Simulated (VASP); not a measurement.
Set up this calculation in VASP 6.6.1, as the native input.

```yaml
Task: single point
Functional: PBE
Potentials_or_basis: VASP PAW PBE potentials, release 64 (Ta_pv, H)
Cutoff: 520 eV
k_mesh: 5 × 5 × 1
Occupations: gaussian, width 0.1 eV
Spin: no spin polarisation
Dipole_correction: yes
Further_INCAR_settings: ALGO = Normal; EDIFF = 1e-06; NBANDS = 78
```

The structure of Ta12H lies in POSCAR:

```
Ta12H
1.0
    5.7486197044      0.0000000000      0.0000000000
   -1.9162065681      5.4198506339      0.0000000000
    0.0000000000      0.0000000000     20.0266897310
Ta H
12 1
Direct
    0.2500000000      0.2500000000      0.1997334584
    0.2500000000      0.7500000000      0.1997334584
    0.7500000000      0.2500000000      0.1997334584
    0.7500000000      0.7500000000      0.1997334584
    0.0000000000      0.0000000000      0.3127671385
    0.0000000000      0.5000000000      0.3127671385
    0.5000000000      0.0000000000      0.3127671385
    0.5000000000      0.5000000000      0.3127671385
    0.2500000000      0.2500000000      0.4257663071
    0.2500000000      0.7500000000      0.4257663071
    0.7500000000      0.2500000000      0.4257663071
    0.7500000000      0.7500000000      0.4257663071
    0.2500000000      0.2500000000      0.5181906859
```

These files were run (other wordings do the same):

INCAR

```
SYSTEM = Ta12H
ALGO = Normal ; DIPOL = 0.5 0.5 0.329
EDIFF = 1E-6 ; ENCUT = 520
GGA = PE ; IDIPOL = 3
ISIF = 2 ; ISMEAR = 0
LASPH = .True. ; LCHARG = .False.
LDIPOL = .True. ; LREAL = .False.
LWAVE = .False. ; NBANDS = 78
NELM = 100 ; PREC = Accurate
SIGMA = 0.1
```

KPOINTS

```
k-points
0
Gamma
  5 5 1
  0 0 0
```

Potentials or basis: VASP PAW PBE potentials, release 64 (Ta_pv, H).

The run is started by

```bash
$ cat potpaw_PBE.64/Ta_pv/POTCAR potpaw_PBE.64/H/POTCAR > POTCAR
$ mpirun -np 1 vasp_std > vasp.out
```

Results of the run:

The largest force is 0.610 eV/Å and the band gap on the k mesh is zero (an odd number of electrons rules out a gap without spin polarisation).

Caveat: spin-orbit coupling is left out, which moves the levels of the heavy elements.

It took 13 min on 1 thread of Intel(R) Xeon(R) 6975P-C (Granite Rapids) (shared host), peak memory 0.88 GiB.
